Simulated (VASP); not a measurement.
Set up this calculation in VASP 6.6.1, as the native input.

```
Task                   : relaxation of cell and atoms
Functional             : PBE
Potentials or basis    : VASP PAW PBE potentials, release 64 (Al, In_d, Sb)
Cutoff                 : 600 eV
k mesh                 : 4 × 4 × 4
Occupations            : gaussian, width 0.1 eV
Spin                   : no spin polarisation
Dipole correction      : no
Further INCAR settings : ALGO = Normal; EDIFF = 1e-06; IBRION = 2; EDIFFG = -0.04; NSW = 90; ISIF = 3
```

The structure of AlIn2Sb3 lies in POSCAR:

```
AlIn2Sb3
1.0
    5.6428607300      0.0000000000      0.0000000000
    0.0000000000      5.6428607300      0.0000000000
    0.0000000000      0.0000000000      5.7242382500
Al In Sb
1 2 3
Direct
    0.0000000000      0.0000000000      0.5000000000
    0.0000000000      0.5000000000      0.5000000000
    0.5000000000      0.0000000000      0.5000000000
    0.0000000000      0.0000000000      0.0000000000
    0.5000000000      0.5000000000      0.5000000000
    0.5000000000      0.5000000000      0.0000000000
```

The cell was generated, and may not be a known phase.

One way to write it, as run:

INCAR

```
ALGO     = Normal         # electronic algorithm
EDIFF    = 1E-6           # SCF threshold, eV
EDIFFG   = -0.04          # ionic threshold
ENCUT    = 600            # plane-wave cutoff, eV
GGA      = PE             # functional
IBRION   = 2              # ionic algorithm
ISIF     = 3              # what is computed and relaxed
ISMEAR   = 0              # smearing method
LASPH    = True           # aspherical terms in the spheres
LCHARG   = False          # write CHGCAR
LREAL    = False          # projectors in reciprocal space
LWAVE    = False          # write WAVECAR
NELM     = 80             # most SCF steps
NSW      = 90             # ionic steps
PREC     = Accurate       # precision mode
SIGMA    = 0.1            # smearing width, eV
```

KPOINTS

```
k-points
0
Gamma
  4 4 4
```

Potentials or basis: VASP PAW PBE potentials, release 64 (Al, In_d, Sb).

Run with:

```bash
$ cat potpaw_PBE.64/Al/POTCAR potpaw_PBE.64/In_d/POTCAR potpaw_PBE.64/Sb/POTCAR > POTCAR
$ mpirun -np 1 vasp_std > vasp.out
```

It gave:

```json
{
 "Relaxed volume": "32.13 Å³/atom",
 "Relaxed cell": "a = 5.803 Å, b = 5.803 Å, c = 5.726 Å, α = 90.00°, β = 90.00°, γ = 90.00°",
 "Space group after relaxing (to 0.1 Å)": "P4/mmm (No. 123)",
 "Energy gained by relaxing": "16.3 meV/atom",
 "Ionic steps": "4",
 "Pressure after relaxing": "0.0 GPa",
 "Band gap on the k mesh": "zero (bands 22 and 23 overlap by 1.72 eV)"
}
```

Caveat: spin-orbit coupling is left out, which moves the levels of the heavy elements.

Run time: 5.4 min on 1 thread of Intel(R) Xeon(R) Platinum 8259CL CPU @ 2.50GHz (Skylake/Cascade Lake), with other jobs on the host, peak memory 0.41 GiB.
